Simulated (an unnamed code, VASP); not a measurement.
# Two plane-wave programs on CdS

```
CELL_PARAMETERS angstrom
0.00000 2.86573 3.04387
2.86573 0.00000 3.04387
2.86573 2.86573 0.00000
ATOMIC_POSITIONS crystal
Cd 0.00000 0.00000 0.00000
S 0.25000 0.25000 0.25000
```

Change from the starting cell: epitaxial_xy strain -2.5%.

Alike in both runs: task single point; functional HSE06; k mesh 6 × 6 × 6; no spin polarisation.

|  | VASP | unnamed code |
| --- | --- | --- |
| version | VASP 6.6.1 | unnamed code |
| potentials or method | VASP PAW PBE potentials, release 64 (Cd, S) | plane waves, PAW |
| plane-wave cutoff (eV) | 520 | 420 |
| occupations | gaussian, width 0.01 eV | fixed |
| valence electrons in the cell | 18 | 26 |

The unnamed code gave:

* gap on the k mesh at the Fermi level (eV): 2.07
* pressure (GPa): 1.1
* traceless stress, the component that is largest in VASP (GPa): -0.92

Q: Estimate VASP's values.

A: gap on the k mesh at the Fermi level (eV): 2.07; pressure (GPa): 1.4; traceless stress, the component that is largest in VASP (GPa): -0.91.

VASP's potentials hold 18 valence electrons a cell and the unnamed code's 26, so a difference there can come from the potentials and not from the codes. The unnamed code's warnings: stress exchange threshold loose, stress scf threshold loose.

Time and hardware:

|  | VASP | unnamed code |
| --- | --- | --- |
| wall time | not given | 199 s |
| run on | 4 cores (one MPI rank each) | 2 threads |
| processor | virtual AMD Turin | not recorded |
| launch command | `mpirun -np 4 vasp_std > vasp.out` | `dft run input.yaml --threads 2 --pin off --max-ram 2211MiB --backend cpu --events-out ev --progress --plain --runs-dir out` |

Each time is that of a single run on a shared host, so it is rough. A time includes anything else that the run computed. The unnamed code was a development build.
